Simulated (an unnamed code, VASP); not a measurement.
**One calculation of Pb, two programs**

```
CELL_PARAMETERS angstrom
3.56309 0.00000 0.00000
-1.78154 3.08573 0.00000
0.00000 0.00000 27.63700
ATOMIC_POSITIONS crystal
Pb 0.83333 0.16667 0.29582
Pb 0.16667 0.83333 0.39440
Pb 0.50000 0.50000 0.50000
Pb 0.83333 0.16667 0.60560
Pb 0.16667 0.83333 0.70418
```

Alike in both runs: functional PBE; k mesh 12 × 12 × 1; occupations fermi-dirac, width 0.08 eV; no spin polarisation.

The unnamed code relaxed the structure, and its values are those at the end. VASP's run is a single point on that final structure, the one shown.

|  | VASP | unnamed code |
| --- | --- | --- |
| version | VASP 6.6.1 | unnamed code |
| potentials or method | VASP PAW PBE potentials, release 64 (Pb_d) | PAW with the unnamed code's default frozen-core files, scalar-relativistic |
| plane-wave cutoff (eV) | 520 | 420 |
| valence electrons in the cell | 70 | 70 |

|  | VASP | unnamed code | unnamed code less VASP |
| --- | --- | --- | --- |
| rms of the force components (eV/Å) | 0.003 | 0.003 | +0.0005 |

The unnamed code's warnings: stress scf threshold loose, xc potential rough in thin density.

Spin-orbit coupling is off throughout.

Cost of the runs:

- unnamed code: 76 s of wall time on 2 threads of an Arm Neoverse V1, started by `dft run input.yaml --threads 2 --pin off --max-ram 4096MiB --backend cpu --events-out ev --progress --plain --runs-dir out`.

Each run was timed once on a host shared with other jobs, which can slow it. The unnamed code's time covers its whole relaxation, of 5 steps. The unnamed code was a development build. These times show the scale of the cost.
